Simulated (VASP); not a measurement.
The system is KBr.

```
CELL_PARAMETERS angstrom
0.00000 3.30000 3.30000
3.30000 0.00000 3.30000
3.30000 3.30000 0.00000
ATOMIC_POSITIONS crystal
Br 0.50000 0.50000 0.50000
K 0.00000 0.00000 0.00000
```

| Item | Value |
| --- | --- |
| Program | VASP 6.6.1 |
| Task | relaxation of cell and atoms |
| Functional | revPBE |
| Dispersion | D4 |
| Potentials or basis | VASP PAW PBE potentials, release 64 (Br, K_sv) |
| Cutoff | 600 eV |
| k mesh | 7 × 7 × 7 |
| Occupations | fermi-dirac, width 0.05 eV |
| Spin | no spin polarisation |

At the start: pressure 0.9 GPa; volume 35.94 Å³/atom.

Problem. Where does the relaxation end?

Solution. Over 4 steps the energy falls by 5.9 meV/atom and the volume is 38.22 Å³/atom (+6.3 %); space group Fm-3m (No. 225, to 0.1 Å) before and after.

Step by step:
```
step  energy change (eV)  largest force (eV/Å)  pressure (GPa)  volume (Å³)
   1              0.0000                0.0000            0.88        71.87
   2             -0.0085                0.0000            0.44        73.95
   3             -0.0117                0.0000           -0.06        76.80
   4             -0.0117                0.0000            0.00        76.43
```

Final structure:
```cif
data_structure
_symmetry_space_group_name_H-M 'P 1'
_symmetry_Int_Tables_number 1
_cell_length_a 4.7635
_cell_length_b 4.7635
_cell_length_c 4.7635
_cell_angle_alpha 60.000
_cell_angle_beta 60.000
_cell_angle_gamma 60.000
_cell_volume 76.43
loop_
_atom_site_label
_atom_site_type_symbol
_atom_site_fract_x
_atom_site_fract_y
_atom_site_fract_z
_atom_site_occupancy
Br1 Br 0.50000 0.50000 0.50000 1
K1 K 0.00000 0.00000 0.00000 1
```

Caveat: the PAW data sets were made with another functional, which shifts forces and pressure a little.

The revPBE+D4 cell relaxation behind this (2 atoms in its input) took 42 s on one MPI rank of Intel Xeon 6975P-C (Granite Rapids). Launch command: `mpirun -np 1 vasp_std > vasp.out`. The host was shared with other jobs.
